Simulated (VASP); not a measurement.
# AlB3P4 (Pmm2) in VASP: single point with PBE

Aim: the single point of AlB3P4 with PBE.

Everything below comes from runs of VASP 6.6.1. Logs are shortened: lines on timing, memory, paths and dates and some standing lists are left out, and cuts for length are marked.

## 1. The cell of the first run

Symmetry: Pmm2, No. 25, orthorhombic system. Conventional cell: a = 3.007 Å, b = 3.209 Å, c = 11.858 Å, α = 90.00°, β = 90.00°, γ = 90.00°. Within 3.3 Å of Al (site symmetry mm2) lie 5 P at 2.25 to 2.34 Å and 4 B at 2.61 Å and 4 Al at 3.01 to 3.21 Å. Within 2.6 Å of B (site symmetry mm2) lie 5 P at 1.97 to 2.22 Å. Within 3.3 Å of B (site symmetry mm2) lie 5 P at 2.21 to 2.36 Å and 4 Al at 2.61 Å and 4 B at 3.01 to 3.21 Å. Within 2.6 Å of B (site symmetry mm2) lie 5 P at 1.96 to 2.22 Å. P (site symmetry mm2) has 1 Al at 2.25 Å and 4 B at 2.36 Å and 4 P at 3.01 to 3.21 Å within 3.3 Å. P (site symmetry mm2) has 5 B at 1.97 to 2.22 Å within 2.6 Å. Within 3.3 Å of P (site symmetry mm2) lie 1 B at 2.21 Å and 4 Al at 2.34 Å and 4 P at 3.01 to 3.21 Å. Within 2.6 Å of P (site symmetry mm2) lie 5 B at 1.96 to 2.22 Å.

The cell was generated, and may not be a known phase.

## 2. Single point, PBE

INCAR reads:

```
SYSTEM = AlB3P4
ALGO = Normal
EDIFF = 1E-6
ENCUT = 500
GGA = PE
GGA_COMPAT = .FALSE.
ISIF = 2
ISMEAR = 0
LASPH = .TRUE.
LCHARG = .TRUE.
LELF = .TRUE.
LREAL = .FALSE.
LVHAR = .TRUE.
LWAVE = .FALSE.
NBANDS = 26
NELM = 120
PREC = Accurate
SIGMA = 0.2
```

KPOINTS reads:

```
k-points
0
G
  5 4 2
  0 0 0
```

POSCAR reads:

```
AlB3P4
1.0
    3.0066097541      0.0000000000      0.0000000000
    0.0000000000      3.2085857735      0.0000000000
    0.0000000000      0.0000000000     11.8584208167
Al B P
1 3 4
Direct
    0.5000000000      0.5000000000      0.3137461559
    0.0000000000      0.5000000000      0.8157409172
    0.0000000000      0.0000000000      0.1950344942
    0.5000000000      0.0000000000      0.6778103441
    0.5000000000      0.5000000000      0.1237520876
    0.0000000000      0.5000000000      0.6496630023
    0.0000000000      0.0000000000      0.3811839184
    0.5000000000      0.0000000000      0.8430700404
```

Potentials or basis: VASP PAW PBE potentials, release 64 (Al, B, P).

Launch:

```bash
$ cat potpaw_PBE.64/Al/POTCAR potpaw_PBE.64/B/POTCAR potpaw_PBE.64/P/POTCAR > POTCAR
$ mpirun -np 1 vasp_std > vasp.out
```

OUTCAR:

```text
SYSTEM = AlB3P4
   EDIFF = 1E-6
   ENCUT = 500
   GGA = PE
   ISIF = 2
   ISMEAR = 0
   LASPH = .TRUE.
   LREAL = .FALSE.
   NELM = 120
   PREC = Accurate

 ion  position               nearest neighbor table
   1  0.500  0.500  0.314-   5 2.25   7 2.34   7 2.34   7 2.34   7 2.34   3 2.61   3 2.61   3 2.61
                             3 2.61
   2  0.000  0.500  0.816-   6 1.97   8 2.22   8 2.22   8 2.22   8 2.22
   3  0.000  0.000  0.195-   7 2.21   5 2.36   5 2.36   5 2.36   5 2.36   1 2.61   1 2.61   1 2.61
                             1 2.61
   4  0.500  0.000  0.678-   8 1.96   6 2.22   6 2.22   6 2.22   6 2.22
   5  0.500  0.500  0.124-   1 2.25   3 2.36   3 2.36   3 2.36   3 2.36
   6  0.000  0.500  0.650-   2 1.97   4 2.22   4 2.22   4 2.22   4 2.22
   7  0.000  0.000  0.381-   3 2.21   1 2.34   1 2.34   1 2.34   1 2.34
   8  0.500  0.000  0.843-   4 1.96   2 2.22   2 2.22   2 2.22   2 2.22

  LATTYP: Found a simple orthorhombic cell.
 ALAT       =     3.0066097541
 B/A-ratio  =     1.0671773313
 C/A-ratio  =     3.9441170576

  Lattice vectors:

 A1 = (   3.0066097541,   0.0000000000,   0.0000000000)
 A2 = (   0.0000000000,   3.2085857735,   0.0000000000)
 A3 = (   0.0000000000,   0.0000000000,  11.8584208167)

Analysis of symmetry for initial positions (statically):
=====================================================================
 Subroutine PRICEL returns:
 Original cell was already a primitive cell.

 Routine SETGRP: Setting up the symmetry group for a
 simple orthorhombic supercell.

 Subroutine GETGRP returns: Found  4 space group operations
 (whereof  4 operations were pure point group operations)
 out of a pool of  8 trial point group operations.

The static configuration has the point symmetry C_2v.

Analysis of symmetry for dynamics (positions and initial velocities):
=====================================================================
 Subroutine PRICEL returns:
 Original cell was already a primitive cell.

 Routine SETGRP: Setting up the symmetry group for a
 simple orthorhombic supercell.

 Subroutine GETGRP returns: Found  4 space group operations
 (whereof  4 operations were pure point group operations)
 out of a pool of  8 trial point group operations.

The dynamic configuration has the point symmetry C_2v.

 Subroutine INISYM returns: Found  4 space group operations
 (whereof  4 operations are pure point group operations),
 and found     1 'primitive' translations

----------------------------------------------------------------------------------------

                                     Primitive cell

  volume of cell :     114.3978

  direct lattice vectors                    reciprocal lattice vectors
     3.006609754  0.000000000  0.000000000     0.332600531  0.000000000  0.000000000
     0.000000000  3.208585773  0.000000000     0.000000000  0.311663789  0.000000000
     0.000000000  0.000000000 11.858420817     0.000000000  0.000000000  0.084328261

  length of vectors
     3.006609754  3.208585773 11.858420817     0.332600531  0.311663789  0.084328261

  position of ions in fractional coordinates (direct lattice)
     0.500000000  0.500000000  0.313746156
     0.000000000  0.500000000  0.815740917
     0.000000000  0.000000000  0.195034494
     0.500000000  0.000000000  0.677810344
     0.500000000  0.500000000  0.123752088
     0.000000000  0.500000000  0.649663002
     0.000000000  0.000000000  0.381183918
     0.500000000  0.000000000  0.843070040

  ion indices of the primitive-cell ions
   primitive index   ion index
                 1           1
                 2           2
                 3           3
                 4           4
                 5           5
                 6           6
                 7           7
                 8           8

----------------------------------------------------------------------------------------

 KPOINTS: k-points

Automatic generation of k-mesh.
 Grid dimensions read from file:
 generate k-points for:    5    4    2

 Generating k-lattice:

  Cartesian coordinates                     Fractional coordinates (reciprocal lattice)
     0.066520106  0.000000000  0.000000000     0.200000000  0.000000000  0.000000000
     0.000000000  0.077915947  0.000000000     0.000000000  0.250000000  0.000000000
     0.000000000  0.000000000  0.042164130     0.000000000  0.000000000  0.500000000

  Length of vectors
     0.066520106  0.077915947  0.042164130

  Shift w.r.t. Gamma in fractional coordinates (k-lattice)
     0.000000000  0.000000000  0.000000000

 Subroutine IBZKPT returns following result:
 ===========================================

 Found     18 irreducible k-points:

 Following reciprocal coordinates:
            Coordinates               Weight
  0.000000  0.000000  0.000000      1.000000
  0.200000  0.000000  0.000000      2.000000
  0.400000  0.000000  0.000000      2.000000
  0.000000  0.250000  0.000000      2.000000
  0.200000  0.250000  0.000000      4.000000
  0.400000  0.250000  0.000000      4.000000
[... 10 lines left out ...]
  0.200000  0.500000  0.500000      2.000000
  0.400000  0.500000  0.500000      2.000000
   k-points           NKPTS =     18   k-points in BZ     NKDIM =     18   number of bands    NBANDS=     26
   number of dos      NEDOS =    301   number of ions     NIONS =      8
   total plane-waves  NPLWV =  51840
   dimension x,y,z NGX =    24 NGY =   24 NGZ =   90
   dimension x,y,z NGXF=    48 NGYF=   48 NGZF=  180
   ions per type =               1   3   4
   NGX,Y,Z   is equivalent  to a cutoff of  13.27, 12.44, 12.62 a.u.
   NGXF,Y,Z  is equivalent  to a cutoff of  26.54, 24.87, 25.23 a.u.
 SYSTEM =  AlB3P4
   PREC   = accura    normal or accurate (medium, high low for compatibility)
   ISTART =      0    job   : 0-new  1-cont  2-samecut
   ICHARG =      2    charge: 1-file 2-atom 10-const
   ISPIN  =      1    spin polarized calculation?
   LNONCOLLINEAR =      F non collinear calculations
   LSORBIT =      F    spin-orbit coupling
   LASPH  =      T    aspherical Exc in radial PAW
   ENCUT  =  500.0 eV  36.75 Ry    6.06 a.u.   5.48  5.85 21.62*2*pi/ulx,y,z
   NELM   =    120;   NELMIN=  2; NELMDL= -5     # of ELM steps
   EDIFF  = 0.1E-05   stopping-criterion for ELM
   LREAL  =      F    real-space projection
   EDIFFG = 0.1E-04   stopping-criterion for IOM
   NSW    =      0    number of steps for IOM
   IBRION =     -1    ionic relax: 0-MD 1-quasi-New 2-CG
   NFREE  =      0    steps in history (QN), initial steepest desc. (CG)
   ISIF   =      2    stress and relaxation
   ISYM   =      2    0-nonsym 1-usesym 2-fastsym
   POTIM  = 0.5000    time-step for ionic-motion
   TEBEG  =    0.0;   TEEND  =   0.0 temperature during run
   PSTRESS=    0.0 pullay stress
   NELECT =      32.0000    total number of electrons
   NUPDOWN=      -1.0000    fix difference up-down
   EMIN   =  10.00;   EMAX   =-10.00  energy-range for DOS
   EFERMI =   0.00;   METHOD = LEGACY
   ISMEAR =     0;   SIGMA  =   0.20  broadening in eV -4-tet -1-fermi 0-gaus
   EFERMI_NEDOS =   21; number of points for ismear=-14 and -15
   IALGO  =     38    algorithm
   IMIX   =      4    mixing-type and parameters
     AMIX     =   0.40;   BMIX     =  1.00
     AMIX_MAG =   1.60;   BMIX_MAG =  1.00
  volume/ion in A,a.u.               =      14.30        96.50
  Fermi-wavevector in a.u.,A,eV,Ry     =   1.070662  2.023257 15.596585  1.146317
  Thomas-Fermi vector in A             =   2.206379
   LORBIT       =      0    0 simple, 1 ext, 2 COOP (PROOUT), +10 PAW based schemes
   GGA     = PE    functional components
   LHFCALC =     F    Hartree Fock is set to
   AEXX    =    0.0000 exact exchange contribution
   IVDW    =     0    specifies the selected vdW correction
   LEPSILON=     F    determine dielectric tensor
   LRPA    =     F    only Hartree local field effects (RPA)
 non-spin polarized calculation
 Gauss-broadening in eV      SIGMA  =   0.20
  energy-cutoff  :      500.00
  volume of cell :      114.40
 maximum number of plane-waves:      2940
 NGX is ok and might be reduce to    24

 number of electron      31.9999996 magnetization

 Free energy of the ion-electron system (eV)
  ---------------------------------------------------
  ext. energy  EPLUGINS =         0.00000000
  ---------------------------------------------------
  free energy    TOTEN  =       -40.48496077 eV

  energy without entropy =      -40.44583474  energy(sigma->0) =      -40.46539776

 E-fermi :   6.2449     XC(G=0): -10.2201

 val. band max:        6.2031933530   @ k =   0.2000   0.0000   0.0000
 cond. band min:       6.5469995623   @ k =   0.0000   0.0000   0.5000
 fundamental gap:      0.3438062093
 Fermi energy:         6.2448678785

 k-point     1 :       0.0000    0.0000    0.0000
  band No.  band energies     occupation
      1      -9.1017      2.00000
      2      -8.3905      2.00000
      3      -6.1468      2.00000
      4      -5.4241      2.00000
      5      -0.7097      2.00000
      6       0.8971      2.00000
[... 18 lines left out ...]
     25      12.0495      0.00000
     26      12.7487      0.00000

 k-point     2 :       0.2000    0.0000    0.0000
  band No.  band energies     occupation
      1      -8.5329      2.00000
      2      -7.8130      2.00000
      3      -5.6268      2.00000
      4      -4.9317      2.00000
      5      -0.2182      2.00000
      6       0.1860      2.00000
[... 18 lines left out ...]
     25      11.6718      0.00000
     26      13.0202      0.00000

 k-point     3 :       0.4000    0.0000    0.0000
  band No.  band energies     occupation
      1      -6.8740      2.00000
      2      -6.2019      2.00000
      3      -4.7249      2.00000
      4      -4.4761      2.00000
      5      -2.1620      2.00000
      6      -1.5525      2.00000
[... 398 lines left out ...]
 k-point    17 :       0.2000    0.5000    0.5000
  band No.  band energies     occupation
      1      -5.6143      2.00000
      2      -5.6052      2.00000
      3      -5.4370      2.00000
      4      -4.6711      2.00000
      5      -1.3438      2.00000
      6      -1.1963      2.00000
[... 18 lines left out ...]
     25      12.7005      0.00000
     26      12.8335      0.00000

 k-point    18 :       0.4000    0.5000    0.5000
  band No.  band energies     occupation
      1      -4.0823      2.00000
      2      -4.0689      2.00000
      3      -4.0488      2.00000
      4      -3.1191      2.00000
      5      -0.6753      2.00000
      6      -0.6673      2.00000
[... 18 lines left out ...]
     25      12.1704      0.00000
     26      12.4527      0.00000

------------------------ aborting loop because EDIFF is reached ----------------------------------------

  FORCE on cell =-STRESS in cart. coord.  units (eV):
  Direction    XX          YY          ZZ          XY          YZ          ZX
  --------------------------------------------------------------------------------------
  -------------------------------------------------------------------------------------
  Total       -0.2679191     -0.0857954      0.2381918      0.0000000      0.0000000      0.0000000
  in kB       -3.7522921     -1.2015926      3.3359516      0.0000000      0.0000000      0.0000000
  external PRESSURE =      -0.5393110 kB  Pullay stress =       0.0000000 kB

 VOLUME and BASIS-vectors are now :
 -----------------------------------------------------------------------------
  energy-cutoff  :      500.00
  volume of cell :      114.40
      direct lattice vectors                 reciprocal lattice vectors
     3.006609754  0.000000000  0.000000000     0.332600531  0.000000000  0.000000000
     0.000000000  3.208585773  0.000000000     0.000000000  0.311663789  0.000000000
     0.000000000  0.000000000 11.858420817     0.000000000  0.000000000  0.084328261

 POSITION                                       TOTAL-FORCE (eV/Angst)
 -----------------------------------------------------------------------------------
      1.50330      1.60429      3.72053         0.000000      0.000000     -0.011282
      0.00000      1.60429      9.67340         0.000000      0.000000     -0.004730
      0.00000      0.00000      2.31280         0.000000      0.000000      0.030637
      1.50330      0.00000      8.03776         0.000000      0.000000     -0.017757
      1.50330      1.60429      1.46750         0.000000      0.000000     -0.046352
      0.00000      1.60429      7.70398         0.000000      0.000000     -0.015064
      0.00000      0.00000      4.52024         0.000000      0.000000      0.028892
      1.50330      0.00000      9.99748         0.000000      0.000000      0.035656
 -----------------------------------------------------------------------------------
    total drift:                               -0.000000     -0.000000     -0.000232

  FREE ENERGIE OF THE ION-ELECTRON SYSTEM (eV)
  ---------------------------------------------------
  free  energy   TOTEN  =       -40.4849607746 eV

  energy  without entropy=      -40.4458347384  energy(sigma->0) =      -40.46539776
```

It took 28 s on 1 thread of Intel Xeon 8481C, shared host; peak memory 0.23 GiB.

Results:

| Quantity | Value |
| --- | --- |
| Free energy | -40.4850 eV |
| Pressure | -0.1 GPa |
| Largest force | 0.046 eV/Å |
| Band gap on the k mesh | zero (bands 16 and 17 overlap by 3.87 eV) |

Forces on the atoms (eV/Å):
```
Al   0.000  0.000 -0.011
B    0.000  0.000 -0.005
B    0.000  0.000  0.031
B    0.000  0.000 -0.018
P    0.000  0.000 -0.046
P    0.000  0.000 -0.015
P    0.000  0.000  0.029
P    0.000  0.000  0.036
```

Stress tensor (GPa, compression positive):
```
-0.38  0.00  0.00
 0.00 -0.12  0.00
 0.00  0.00  0.33
```

Caveat: the k points lie up to 0.49 Å⁻¹ apart, too coarse for converged energies and pressures of a metal; this functional lacks dispersion, which binds layers or chains, so the pressure and a relaxed spacing across them are unreliable.

The gap in the log of VASP goes by the Fermi energy; the results here count the filled bands.